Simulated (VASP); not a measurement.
Set up this calculation in VASP 6.6.1, as the native input.

```yaml
Task: single point
Functional: r2SCAN
Potentials_or_basis: VASP PAW PBE potentials, release 64 (Y_sv)
Cutoff: 550 eV
k_mesh: 8 × 8 × 5
Occupations: fermi-dirac, width 0.05 eV
Spin: no spin polarisation
Dipole_correction: no
Further_INCAR_settings: ALGO = Normal; EDIFF = 1e-06; NBANDS = 18
```

The system is Y.

```
Y
1.0
     3.59541    0.00000    0.00000
    -1.79771    3.11372    0.00000
     0.00000    0.00000    5.60542
Y
2
Direct
  0.33333 0.66667 0.25000
  0.66667 0.33333 0.75000
```

These files were run (other wordings do the same):

POSCAR

```
Y
1.0
    3.5954130000      0.0000000000      0.0000000000
   -1.7977060000      3.1137190000      0.0000000000
    0.0000000000      0.0000000000      5.6054180000
Y
2
Direct
    0.3333330000      0.6666670000      0.2500000000
    0.6666670000      0.3333330000      0.7500000000
```

INCAR.step1

```
SYSTEM = Y
PREC     = Accurate       ! precision mode
ENCUT    = 550            ! plane-wave cutoff, eV
ISMEAR   = -1             ! smearing method
SIGMA    = 0.05           ! smearing width, eV
LREAL    = .False.        ! projectors in reciprocal space
LASPH    = .True.         ! aspherical terms in the spheres
NELM     = 120            ! most SCF steps
NBANDS   = 18             ! bands
GGA      = PE             ! functional
ALGO     = Normal         ! electronic algorithm
EDIFF    = 1E-5           ! SCF threshold, eV
LWAVE    = .True.         ! write WAVECAR
LCHARG   = .False.        ! write CHGCAR
GGA_COMPAT= .False.
```

INCAR.step2

```
SYSTEM = Y
PREC     = Accurate       ! precision mode
ENCUT    = 550            ! plane-wave cutoff, eV
EDIFF    = 1E-6           ! SCF threshold, eV
ISMEAR   = -1             ! smearing method
SIGMA    = 0.05           ! smearing width, eV
LREAL    = .False.        ! projectors in reciprocal space
LASPH    = .True.         ! aspherical terms in the spheres
NELM     = 120            ! most SCF steps
ALGO     = Normal         ! electronic algorithm
ISIF     = 2              ! what is computed and relaxed
LWAVE    = .False.        ! write WAVECAR
LCHARG   = .False.        ! write CHGCAR
METAGGA  = R2SCAN         ! meta-GGA
LMIXTAU  = .True.       
NBANDS   = 18             ! bands
ISTART   = 1            
GGA_COMPAT= .False.
```

KPOINTS

```
Automatic mesh
0
Gamma
  8 8 5
  0 0 0
```

Potentials or basis: VASP PAW PBE potentials, release 64 (Y_sv).

Command:

```bash
$ cat potpaw_PBE.64/Y_sv/POTCAR > POTCAR
$ cp INCAR.step1 INCAR
$ mpirun -np 1 vasp_std > vasp.out
$ cp INCAR.step2 INCAR
$ mpirun -np 1 vasp_std > vasp.out
```

Results of the run:

```yaml
Pressure: 3.1 GPa
Band_gap_on_the_k_mesh: zero (bands 11 and 12 overlap by 1.45 eV)
```

Caveat: the cell stands under pressure; the PAW data sets were made with another functional, which shifts forces and pressure a little.

Run time: 4.6 min on 1 thread of Intel Xeon 8481C (shared host), peak memory 0.22 GiB.
